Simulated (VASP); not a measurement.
Br2, 2 atoms in the cell. The cell holds a molecule in a box, 2 atoms: a = 9.000 Å, b = 10.500 Å, c = 11.400 Å, α = 90.00°, β = 90.00°, γ = 90.00°. 

| Property | Result |
| --- | --- |
| Program | VASP 6.6.1 |
| Task | single point |
| Functional | PBE |
| Dispersion | D3(BJ) |
| Potentials or basis | VASP PAW PBE potentials, release 64 (Br) |
| Cutoff | 520 eV |
| k mesh | 1 × 1 × 1 |
| Occupations | gaussian, width 0.01 eV |
| Spin | no spin polarisation |
| Dipole correction | no |
| Further INCAR settings | ALGO = Normal; EDIFF = 1e-07; NBANDS = 14 |

Potentials or basis: VASP PAW PBE potentials, release 64 (Br).

Run with:

```sh
$ cat potpaw_PBE.64/Br/POTCAR > POTCAR
$ mpirun -np 1 vasp_gam > vasp.out
```

Hardware: 1 thread of Intel(R) Xeon(R) 6975P-C (Granite Rapids), with other jobs on the host.

Q: How long does it take, and how much memory?

A: It took 50 s on 1 thread of Intel(R) Xeon(R) 6975P-C (Granite Rapids), with other jobs on the host, peak memory 0.85 GiB. Counts: scf iterations 23, k points 1.
